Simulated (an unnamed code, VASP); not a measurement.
**Two plane-wave programs on Ti**

```
Ti
1.0
     2.73081    0.00000    0.00000
    -1.36540    2.36495    0.00000
     0.00000    0.00000    2.73700
Ti
1
Direct
  0.00000 0.00000 0.00000
```

Alike in both runs: functional PBE; k mesh 24 × 24 × 20; occupations gaussian, width 0.1 eV; no spin polarisation.

The unnamed code relaxed the structure, and its values are those at the end. VASP's run is a single point on that final structure, the one shown.

```csv
,VASP,unnamed code
version,VASP 6.6.1,unnamed code
potentials or method,"VASP PAW PBE potentials, release 64 (Ti_sv)","scalar-relativistic, plane waves, PAW"
plane-wave cutoff (eV),520,420
valence electrons in the cell,12,12
```

|  | VASP | unnamed code | unnamed code less VASP |
| --- | --- | --- | --- |
| gap on the k mesh at the Fermi level (eV) | none | none | - |
| pressure (GPa) | -0.2 | 0.0 | +0.26 |

A gap of «none» marks a metal or a gap that the smearing closes.

Time and hardware:

|  | unnamed code | VASP |
| --- | --- | --- |
| wall time | 51 s | not given |
| run on | 1 thread | 1 core |
| processor | Arm Neoverse N1 | AMD EPYC 9R45 (Zen 5) |
| launch command | `dft run input.yaml --threads 1 --pin off --max-ram 2560MiB --backend cpu --events-out ev --progress --plain --runs-dir out` | `mpirun -np 1 vasp_std > vasp.out` |

Each run was timed once on a host shared with other jobs, which can slow it. The unnamed code's time covers its whole relaxation, of 4 steps. The unnamed code was a development build.
